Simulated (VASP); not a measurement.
Crystal: ZrB.

```xyz
4
Lattice="3.7100 0.0000 0.0000 -1.8550 3.2130 0.0000 0.0000 0.0000 6.0584" Properties=species:S:1:pos:R:3 pbc="T T T"
Zr    0.0000    2.1420    0.0000
Zr    1.8550    1.0710    3.0292
B     0.0000    2.1420    2.2719
B     1.8550    1.0710    5.3011
```

* Program: VASP 6.6.1
* Task: relaxation of cell and atoms
* Functional: PBE
* Potentials or basis: VASP PAW PBE potentials, release 64 (Zr_sv, B)
* Cutoff: 600 eV
* k mesh: 14 × 14 × 8
* Occupations: fermi-dirac, width 0.05 eV
* Spin: no spin polarisation

At the start: pressure 2.3 GPa; volume 18.05 Å³/atom.

Q: Where does the relaxation end?

A: Over 22 steps the energy falls by 274.1 meV/atom and the volume is 17.87 Å³/atom (-1.0 %); space group P6_3mc (No. 186, to 0.1 Å) before, P6_3/mmc (No. 194, to 0.1 Å).

The path:
| step | energy change (eV) | largest force (eV/Å) | pressure (GPa) | volume (Å³) |
| --- | --- | --- | --- | --- |
| 1 | 0.0000 | 0.5127 | 2.26 | 72.22 |
| 2 | -0.0945 | 0.4283 | -1.82 | 74.89 |
| 3 | -0.1158 | 0.3370 | -4.41 | 76.82 |
| 4 | -0.1703 | 0.3326 | -4.41 | 76.59 |
| 5 | -0.3352 | 0.4030 | -4.32 | 75.83 |
| 6 | -0.7139 | 0.7158 | -3.03 | 73.80 |
| 7 | -0.3236 | 0.1512 | 13.37 | 67.70 |
| 8 | -0.7149 | 1.2852 | -0.71 | 72.84 |
| 9 | -0.8552 | 1.2193 | 3.35 | 70.51 |
| 10 | -0.7744 | 1.0280 | 6.89 | 69.28 |
| 11 | -0.8472 | 1.1970 | 4.14 | 70.18 |
| 12 | -0.8889 | 0.8596 | 4.01 | 70.37 |
| 13 | -0.8933 | 0.6516 | 4.08 | 70.48 |
| 14 | -0.9391 | 0.5499 | 2.84 | 70.97 |
| 15 | -1.0231 | 0.3278 | -0.15 | 72.43 |
| 16 | -1.0296 | 0.0547 | -5.05 | 75.34 |
| 17 | -1.0499 | 0.1591 | -2.91 | 74.01 |
| 18 | -1.0675 | 0.1209 | -2.18 | 73.36 |
| 19 | -1.0938 | 0.0109 | 0.23 | 71.42 |
| 20 | -1.0942 | 0.0042 | 0.61 | 71.14 |
| 21 | -1.0958 | 0.0121 | 0.33 | 71.26 |
| 22 | -1.0965 | 0.0257 | -0.19 | 71.48 |

Final structure:
```yaml
crystal:
  lattice:
    - [4.13114, 0.00000, 0.00000]
    - [-2.06557, 3.57767, 0.00000]
    - [0.00000, 0.00000, 4.83630]
  atoms:
    - { symbol: Zr, position: [0.33333, 0.66667, 0.93697] }
    - { symbol: Zr, position: [0.66667, 0.33333, 0.43697] }
    - { symbol: B, position: [0.33333, 0.66667, 0.43803] }
    - { symbol: B, position: [0.66667, 0.33333, 0.93803] }
```

Caveat: a cell axis changed by over 15 % at a fixed basis, so the end point is rough.

Cost: the PBE cell relaxation behind this (4 atoms in its input) took 32 min of wall time on one MPI rank of AMD EPYC 7R13 (Zen 3). Command: `mpirun -np 1 vasp_std > vasp.out`. The host was shared, so the time is rough.
